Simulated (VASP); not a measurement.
# Be2CdTe3 (Cmmm) in VASP: further runs

Runs on Be2CdTe3. Level: PBE. Tasks: single point.

All numbers are computed with VASP 6.6.1; they aren't measurements. Logs are shortened: lines on timing, memory, paths and dates and some standing lists are left out, and cuts for length are marked.

### Step 1. The cell of the first run

The structure is orthorhombic, space group Cmmm (No. 65). The conventional cell has a = 5.408 Å, b = 10.436 Å, c = 5.271 Å, α = 90.00°, β = 90.00°, γ = 90.00°. Be (site symmetry 2/m) has 2 Be at 2.70 Å and 6 Te at 2.94 to 2.99 Å within 3.6 Å. Cd (site symmetry mmm) has 10 Te at 2.99 to 3.78 Å and 8 Be at 3.95 Å within 4.0 Å. Te (site symmetry m2m) has 4 Te at 2.81 to 3.45 Å and 4 Be at 2.99 Å and 3 Cd at 2.99 to 3.51 Å within 3.7 Å. Te (site symmetry mmm) has 4 Be at 2.94 Å and 4 Te at 3.45 Å and 4 Cd at 3.78 Å within 3.9 Å.

The cell was generated, and may not be a known phase.

### Step 2. Single point, PBE

The input, INCAR:

```
  PREC = Accurate
  ENCUT = 600
  EDIFF = 1E-6
  ISMEAR = 0
  SIGMA = 0.2
  LREAL = F
  LASPH = T
  NELM = 120
  ALGO = Normal
  ISIF = 2
  LWAVE = F
  LCHARG = F
  GGA = PE
  NBANDS = 26
  GGA_COMPAT = F
```

The input, KPOINTS:

```
regular mesh
0
Gamma
  3 3 4
```

The input, POSCAR:

```
Be2CdTe3
1.0
    2.7040062452     -5.2177722066      0.0000000000
    2.7040062452      5.2177722066      0.0000000000
    0.0000000000      0.0000000000      5.2706249801
Be Cd Te
2 1 3
Direct
    0.0000000000      0.5000000000      0.5000000000
    0.5000000000      0.0000000000      0.5000000000
    0.5000000000      0.5000000000      0.0000000000
    0.2137660042      0.7862339958      0.0000000000
    0.7862339958      0.2137660042      0.0000000000
    0.0000000000      0.0000000000      0.5000000000
```

Potentials or basis: VASP PAW PBE potentials, release 64 (Be, Cd, Te).

Run with:

```bash
cat potpaw_PBE.64/Be/POTCAR potpaw_PBE.64/Cd/POTCAR potpaw_PBE.64/Te/POTCAR > POTCAR
mpirun -np 1 vasp_std > vasp.out
```

OUTCAR:

```text
PREC = Accurate
   ENCUT = 600
   EDIFF = 1E-6
   ISMEAR = 0
   LREAL = F
   LASPH = T
   NELM = 120
   ISIF = 2
   GGA = PE

 ion  position               nearest neighbor table
   1  0.000  0.500  0.500-   6 2.94   6 2.94   4 2.99   4 2.99   5 2.99   5 2.99
   2  0.500  0.000  0.500-   6 2.94   6 2.94   4 2.99   4 2.99   5 2.99   5 2.99
   3  0.500  0.500  0.000-   4 2.99   5 2.99   4 3.51   5 3.51   4 3.51   5 3.51
   4  0.214  0.786  0.000-   5 2.81   5 2.81   2 2.99   1 2.99   2 2.99   1 2.99   3 2.99   6 3.45
                             6 3.45   3 3.51   3 3.51
   5  0.786  0.214  0.000-   4 2.81   4 2.81   2 2.99   1 2.99   2 2.99   1 2.99   3 2.99   6 3.45
                             6 3.45   3 3.51   3 3.51
   6  0.000  0.000  0.500-   1 2.94   2 2.94   1 2.94   2 2.94   4 3.45   5 3.45   4 3.45   5 3.45

  LATTYP: Found a base centered orthorhombic cell.
 ALAT       =     5.4080124904
 B/A-ratio  =     1.9296450280
 C/A-ratio  =     0.9745955634

  Lattice vectors:

 A1 = (   2.7040062452,  -5.2177722066,   0.0000000000)
 A2 = (   2.7040062452,   5.2177722066,   0.0000000000)
 A3 = (   0.0000000000,   0.0000000000,   5.2706249801)

Analysis of symmetry for initial positions (statically):
=====================================================================
 Subroutine PRICEL returns:
 Original cell was already a primitive cell.

 Routine SETGRP: Setting up the symmetry group for a
 base centered orthorhombic supercell.

 Subroutine GETGRP returns: Found  8 space group operations
 (whereof  8 operations were pure point group operations)
 out of a pool of  8 trial point group operations.

The static configuration has the point symmetry D_2h.

Analysis of symmetry for dynamics (positions and initial velocities):
=====================================================================
 Subroutine PRICEL returns:
 Original cell was already a primitive cell.

 Routine SETGRP: Setting up the symmetry group for a
 base centered orthorhombic supercell.

 Subroutine GETGRP returns: Found  8 space group operations
 (whereof  8 operations were pure point group operations)
 out of a pool of  8 trial point group operations.

The dynamic configuration has the point symmetry D_2h.

 Subroutine INISYM returns: Found  8 space group operations
 (whereof  8 operations are pure point group operations),
 and found     1 'primitive' translations

----------------------------------------------------------------------------------------

                                     Primitive cell

  volume of cell :     148.7253

  direct lattice vectors                    reciprocal lattice vectors
     2.704006245 -5.217772207  0.000000000     0.184910816 -0.095826337  0.000000000
     2.704006245  5.217772207  0.000000000     0.184910816  0.095826337  0.000000000
     0.000000000  0.000000000  5.270624980     0.000000000  0.000000000  0.189730820

  length of vectors
     5.876801560  5.876801560  5.270624980     0.208265928  0.208265928  0.189730820

  position of ions in fractional coordinates (direct lattice)
     0.000000000  0.500000000  0.500000000
     0.500000000  0.000000000  0.500000000
     0.500000000  0.500000000  0.000000000
     0.213766004  0.786233996  0.000000000
     0.786233996  0.213766004  0.000000000
     0.000000000  0.000000000  0.500000000

  ion indices of the primitive-cell ions
   primitive index   ion index
                 1           1
                 2           2
                 3           3
                 4           4
                 5           5
                 6           6

----------------------------------------------------------------------------------------

 KPOINTS: regular mesh

Automatic generation of k-mesh.
 Grid dimensions read from file:
 generate k-points for:    3    3    4

 Generating k-lattice:

  Cartesian coordinates                     Fractional coordinates (reciprocal lattice)
     0.061636939 -0.031942112  0.000000000     0.333333333  0.000000000  0.000000000
     0.061636939  0.031942112  0.000000000     0.000000000  0.333333333  0.000000000
     0.000000000  0.000000000  0.047432705     0.000000000  0.000000000  0.250000000

  Length of vectors
     0.069421976  0.069421976  0.047432705

  Shift w.r.t. Gamma in fractional coordinates (k-lattice)
     0.000000000  0.000000000  0.000000000

 Subroutine IBZKPT returns following result:
 ===========================================

 Found     12 irreducible k-points:

 Following reciprocal coordinates:
            Coordinates               Weight
  0.000000  0.000000  0.000000      1.000000
  0.333333  0.000000  0.000000      4.000000
  0.333333  0.333333  0.000000      2.000000
 -0.333333  0.333333  0.000000      2.000000
  0.000000  0.000000  0.250000      2.000000
  0.333333  0.000000  0.250000      8.000000
  0.333333  0.333333  0.250000      4.000000
 -0.333333  0.333333  0.250000      4.000000
  0.000000  0.000000  0.500000      1.000000
  0.333333  0.000000  0.500000      4.000000
  0.333333  0.333333  0.500000      2.000000
 -0.333333  0.333333  0.500000      2.000000
   k-points           NKPTS =     12   k-points in BZ     NKDIM =     12   number of bands    NBANDS=     26
   number of dos      NEDOS =    301   number of ions     NIONS =      6
   total plane-waves  NPLWV =  96768
   dimension x,y,z NGX =    48 NGY =   48 NGZ =   42
   dimension x,y,z NGXF=    96 NGYF=   96 NGZF=   84
   ions per type =               2   1   3
   NGX,Y,Z   is equivalent  to a cutoff of  13.58, 13.58, 13.25 a.u.
   NGXF,Y,Z  is equivalent  to a cutoff of  27.16, 27.16, 26.50 a.u.
 SYSTEM =  unknown system
   PREC   = accura    normal or accurate (medium, high low for compatibility)
   ISTART =      0    job   : 0-new  1-cont  2-samecut
   ICHARG =      2    charge: 1-file 2-atom 10-const
   ISPIN  =      1    spin polarized calculation?
   LNONCOLLINEAR =      F non collinear calculations
   LSORBIT =      F    spin-orbit coupling
   LASPH  =      T    aspherical Exc in radial PAW
   ENCUT  =  600.0 eV  44.10 Ry    6.64 a.u.  11.74 11.74 10.53*2*pi/ulx,y,z
   NELM   =    120;   NELMIN=  2; NELMDL= -5     # of ELM steps
   EDIFF  = 0.1E-05   stopping-criterion for ELM
   LREAL  =      F    real-space projection
   EDIFFG = 0.1E-04   stopping-criterion for IOM
   NSW    =      0    number of steps for IOM
   IBRION =     -1    ionic relax: 0-MD 1-quasi-New 2-CG
   NFREE  =      0    steps in history (QN), initial steepest desc. (CG)
   ISIF   =      2    stress and relaxation
   ISYM   =      2    0-nonsym 1-usesym 2-fastsym
   POTIM  = 0.5000    time-step for ionic-motion
   TEBEG  =    0.0;   TEEND  =   0.0 temperature during run
   PSTRESS=    0.0 pullay stress
   NELECT =      34.0000    total number of electrons
   NUPDOWN=      -1.0000    fix difference up-down
   EMIN   =  10.00;   EMAX   =-10.00  energy-range for DOS
   EFERMI =   0.00;   METHOD = LEGACY
   ISMEAR =     0;   SIGMA  =   0.20  broadening in eV -4-tet -1-fermi 0-gaus
   EFERMI_NEDOS =   21; number of points for ismear=-14 and -15
   IALGO  =     38    algorithm
   IMIX   =      4    mixing-type and parameters
     AMIX     =   0.40;   BMIX     =  1.00
     AMIX_MAG =   1.60;   BMIX_MAG =  1.00
  volume/ion in A,a.u.               =      24.79       167.27
  Fermi-wavevector in a.u.,A,eV,Ry     =   1.001012  1.891639 13.633392  1.002026
  Thomas-Fermi vector in A             =   2.133407
   LORBIT       =      0    0 simple, 1 ext, 2 COOP (PROOUT), +10 PAW based schemes
   GGA     = PE    functional components
   LHFCALC =     F    Hartree Fock is set to
   AEXX    =    0.0000 exact exchange contribution
   IVDW    =     0    specifies the selected vdW correction
   LEPSILON=     F    determine dielectric tensor
   LRPA    =     F    only Hartree local field effects (RPA)
 non-spin polarized calculation
 Gauss-broadening in eV      SIGMA  =   0.20
  energy-cutoff  :      600.00
  volume of cell :      148.73
 maximum number of plane-waves:      4974
   NGX = 23   NGY = 23   NGZ = 21

 number of electron      34.0000003 magnetization

 Free energy of the ion-electron system (eV)
  ---------------------------------------------------
  ext. energy  EPLUGINS =         0.00000000
  ---------------------------------------------------
  free energy    TOTEN  =       -14.03060004 eV

  energy without entropy =      -13.98743707  energy(sigma->0) =      -14.00901855

 E-fermi :   5.6761     XC(G=0):  -9.4245

 val. band max:        5.6263855276   @ k =   0.0000   0.0000   0.5000
 cond. band min:       5.7257893050   @ k =   0.3333   0.3333   0.2500
 fundamental gap:      0.0994037774
 Fermi energy:         5.6760984307

 k-point     1 :       0.0000    0.0000    0.0000
  band No.  band energies     occupation
      1      -8.6679      2.00000
      2      -5.3904      2.00000
      3      -4.6423      2.00000
      4      -3.3436      2.00000
      5      -3.1658      2.00000
      6      -3.1137      2.00000
[... 18 lines left out ...]
     25      10.9380      0.00000
     26      11.0300      0.00000

 k-point     2 :       0.3333    0.0000    0.0000
  band No.  band energies     occupation
      1      -8.0800      2.00000
      2      -6.4375      2.00000
      3      -5.2214      2.00000
      4      -3.2437      2.00000
      5      -3.1242      2.00000
      6      -3.0891      2.00000
[... 18 lines left out ...]
     25       9.4074      0.00000
     26      11.0943      0.00000

 k-point     3 :       0.3333    0.3333    0.0000
  band No.  band energies     occupation
      1      -7.8657      2.00000
      2      -6.7844      2.00000
      3      -5.1302      2.00000
      4      -3.1793      2.00000
      5      -3.1564      2.00000
      6      -3.1348      2.00000
[... 224 lines left out ...]
 k-point    11 :       0.3333    0.3333    0.5000
  band No.  band energies     occupation
      1      -7.7769      2.00000
      2      -6.3428      2.00000
      3      -5.6291      2.00000
      4      -3.2039      2.00000
      5      -3.1661      2.00000
      6      -3.1542      2.00000
[... 18 lines left out ...]
     25       9.5616      0.00000
     26       9.6654      0.00000

 k-point    12 :      -0.3333    0.3333    0.5000
  band No.  band energies     occupation
      1      -8.3726      2.00000
      2      -5.6539      2.00000
      3      -4.7809      2.00000
      4      -3.2171      2.00000
      5      -3.1866      2.00000
      6      -3.1763      2.00000
[... 18 lines left out ...]
     25       9.3536      0.00000
     26       9.5701      0.00000

------------------------ aborting loop because EDIFF is reached ----------------------------------------

  FORCE on cell =-STRESS in cart. coord.  units (eV):
  Direction    XX          YY          ZZ          XY          YZ          ZX
  --------------------------------------------------------------------------------------
  -------------------------------------------------------------------------------------
  Total        0.0432071      0.4761041     -0.5712001      0.0000000      0.0000000      0.0000000
  in kB        0.4654586      5.1289396     -6.1533825      0.0000000      0.0000000      0.0000000
  external PRESSURE =      -0.1863281 kB  Pullay stress =       0.0000000 kB

 VOLUME and BASIS-vectors are now :
 -----------------------------------------------------------------------------
  energy-cutoff  :      600.00
  volume of cell :      148.73
      direct lattice vectors                 reciprocal lattice vectors
     2.704006245 -5.217772207  0.000000000     0.184910816 -0.095826337  0.000000000
     2.704006245  5.217772207  0.000000000     0.184910816  0.095826337  0.000000000
     0.000000000  0.000000000  5.270624980     0.000000000  0.000000000  0.189730820

 POSITION                                       TOTAL-FORCE (eV/Angst)
 -----------------------------------------------------------------------------------
      1.35200      2.60889      2.63531         0.000000      0.000000      0.000000
      1.35200     -2.60889      2.63531        -0.000000      0.000000      0.000000
      2.70401      0.00000      0.00000         0.000000      0.000000      0.000000
      2.70401      2.98701      0.00000         0.000000     -0.006120      0.000000
      2.70401     -2.98701      0.00000         0.000000      0.006120      0.000000
      0.00000      0.00000      2.63531         0.000000      0.000000      0.000000
 -----------------------------------------------------------------------------------
    total drift:                                0.000000     -0.000000      0.000000

  FREE ENERGIE OF THE ION-ELECTRON SYSTEM (eV)
  ---------------------------------------------------
  free  energy   TOTEN  =       -14.0306000363 eV

  energy  without entropy=      -13.9874370700  energy(sigma->0) =      -14.00901855
```

Run time: 35 s. Hardware: 1 thread of Intel Xeon 8481C, shared host; peak memory 0.32 GiB.

Results:

```yaml
Free_energy: -14.0306 eV
Pressure: 0.0 GPa
Largest_force: 0.006 eV/Å
Band_gap_on_the_k_mesh: zero (bands 17 and 18 overlap by 2.07 eV)
```

Forces in eV/Å, atoms in the order of the input:
```
Be   0.000  0.000  0.000
Be   0.000  0.000  0.000
Cd   0.000  0.000  0.000
Te   0.000 -0.006  0.000
Te   0.000  0.006  0.000
Te   0.000  0.000  0.000
```

Caveat: the k points lie up to 0.44 Å⁻¹ apart, too coarse for converged energies and pressures of a metal; spin-orbit coupling is left out, which moves the levels of the heavy elements.

(Continued in part 2 of 2.)

The gap in the log of VASP goes by the Fermi energy; the results here count the filled bands.